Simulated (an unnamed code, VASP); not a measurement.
**One calculation of TaS2, two programs**

```
Ta S
1.0
     3.32833    0.00000    0.00000
    -1.66416    2.88242    0.00000
     0.00000    0.00000    5.78684
Ta S
1 2
Direct
  0.00000 0.00000 0.00000
  0.33333 0.66667 0.26700
  0.66667 0.33333 0.73300
```

Alike in both runs: functional PBE; dispersion D3(BJ); k mesh 15 × 15 × 8; occupations gaussian, width 0.1 eV; no spin polarisation.

The unnamed code relaxed the structure, and its values are those at the end. VASP's run is a single point on that final structure, the one shown.

|  | VASP | unnamed code |
| --- | --- | --- |
| version | VASP 6.6.1 | unnamed code |
| potentials or method | VASP PAW PBE potentials, release 64 (Ta_pv, S) | scalar-relativistic, plane waves, PAW |
| plane-wave cutoff (eV) | 500 | 420 |
| valence electrons in the cell | 23 | 25 |

```csv
,VASP,unnamed code,unnamed code less VASP
gap on the k mesh at the Fermi level (eV),none,none,-
pressure (GPa),0.0,0.0,+0.02
```

A gap of «none» marks a metal or a gap that the smearing closes. VASP's potentials hold 23 valence electrons a cell and the unnamed code's 25, so a difference there can come from the potentials and not from the codes.

Spin-orbit coupling is off throughout.

How long it took:

- unnamed code: 20 s of wall time on 2 threads of an Arm Neoverse V1, started by `dft run input.yaml --threads 2 --pin off --max-ram 5120MiB --backend cpu --events-out ev --progress --plain --runs-dir out`.

Each run was timed once on a shared host, so it is rough. The unnamed code's time covers its whole relaxation, of 4 steps. The unnamed code was a development build. These times show the scale of the cost.
